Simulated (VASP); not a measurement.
Here is a VASP 6.6.1 calculation.

The input INCAR:

```
SYSTEM = TiSi20H10Cl4
ALGO = Normal
EDIFF = 1E-6
ENCUT = 400
GGA = PE
GGA_COMPAT = .FALSE.
ISIF = 2
ISMEAR = -1
IVDW = 12
LASPH = .TRUE.
LCHARG = .TRUE.
LELF = .TRUE.
LREAL = Auto
LVHAR = .TRUE.
LWAVE = .FALSE.
NBANDS = 88
NELM = 120
NELMDL = -8
PREC = Accurate
SIGMA = 0.05
```

The input KPOINTS:

```
k-points
0
G
  1 1 1
  0 0 0
```

POSCAR

```
TiSi20H10Cl4
1.0
    7.6791800000      0.0000000000      0.0000000000
    0.0000000000      7.6791800000      0.0000000000
    0.0000000000      0.0000000000     22.2543620000
H Si Ti Cl
10 20 1 4
Direct
    0.4093926695      0.0000000000      0.0449350109
    0.0906086327      0.0000000000      0.0449350109
    0.9093939718      0.0000000000      0.0449350109
    0.5906099349      0.0000000000      0.0449350109
    0.4093926695      0.5000013022      0.0449350109
    0.0906086327      0.5000013022      0.0449350109
    0.9093939718      0.5000013022      0.0449350109
    0.5906099349      0.5000013022      0.0449350109
    0.2161689139      0.4266601382      0.3723045397
    0.8784792126      0.3624475530      0.3609494624
    0.2500006511      0.0000000000      0.0838262629
    0.7500019533      0.0000000000      0.0838262629
    0.2500006511      0.5000013022      0.0838262629
    0.7500019533      0.5000013022      0.0838262629
    0.2545974961      0.2507298956      0.1375550555
    0.7467984863      0.2519149180      0.1372539909
    0.2521362958      0.7567214208      0.1404848182
    0.7467594196      0.7551587539      0.1393569494
    0.0007552890      0.2461590951      0.1938091957
    0.5009779690      0.2595719856      0.1971298930
   -0.0024742225      0.7485043976      0.1936743907
    0.5013165468      0.7442070638      0.1976870871
   -0.0048312450      0.0010938668      0.2501936474
    0.4938417904      0.0060553340      0.2457495748
   -0.0020575113      0.4979698353      0.2518966843
    0.4968759685      0.5011342357      0.2651704866
    0.2469143841      0.0898533437      0.2921359866
    0.7433345748      0.0883688102      0.2960857741
    0.2346474493      0.3874372003      0.3036168819
    0.7677121776      0.3813297774      0.3008893268
    0.6992283030      0.8117142716      0.3968210816
    0.6263298946      0.5331428616      0.3901886740
    0.9769793129      0.8550912988      0.3659417421
    0.4889193898      1.0022945158      0.3740929531
    0.6863232793      0.8185639613      0.4953410931
```

Potentials or basis: VASP PAW PBE potentials, release 64 (H, Si, Ti_sv, Cl).

The run is started by

```console
$ cat potpaw_PBE.64/H/POTCAR potpaw_PBE.64/Si/POTCAR potpaw_PBE.64/Ti_sv/POTCAR potpaw_PBE.64/Cl/POTCAR > POTCAR
$ mpirun -np 1 vasp_gam > vasp.out
```

Problem. Estimate the dispersion energy per atom.

Solution. -0.182 eV.

Problem. Estimate the largest force.

Solution. 2.461 eV/Å.

Forces in eV/Å, atoms in the order of the input:
```
H   -0.874 -0.140 -0.033
H    0.851 -0.081  0.092
H   -0.869 -0.096  0.075
H    0.841 -0.104 -0.012
H   -0.889  0.107  0.011
H    0.869  0.094  0.002
H   -0.879  0.070  0.042
H    0.884  0.045  0.047
H    0.073 -0.176 -0.801
H   -0.192 -0.120 -0.670
Si   0.261  0.464 -1.085
Si  -0.250  0.585 -1.181
Si  -0.051  0.463 -0.857
Si   0.010  0.406 -1.058
Si  -0.007  0.099  0.607
Si   0.206 -0.245  0.859
Si  -0.021 -1.070  0.033
Si   0.026 -0.891  0.201
Si   0.229  0.907 -0.860
Si  -0.095  1.054 -1.016
Si   0.122 -0.138  0.967
Si  -0.140 -0.219  0.846
Si   0.219 -0.450  0.316
Si  -0.017 -0.488  0.168
Si   0.159 -0.273 -0.470
Si   0.306 -0.833 -0.659
Si  -0.162 -0.195 -0.956
Si  -0.297 -1.337 -0.725
Si   0.361  1.326  1.262
Si  -0.194  0.775  0.583
Ti   0.587  0.741 -0.116
Cl  -0.705  0.535  0.997
Cl   0.637 -0.995  1.066
Cl  -1.233 -0.219  2.118
Cl   0.232  0.399  0.205
```

Caveat: the k points lie up to 0.82 Å⁻¹ apart, too coarse for converged energies, forces and pressures; there is no dipole correction, which matters where the two faces differ.

Timing: the PBE+D3(BJ) single point behind this (35 atoms in its input) took 5.1 min (wall time) on one MPI rank of Intel Xeon 8481C. The host was shared with other jobs.
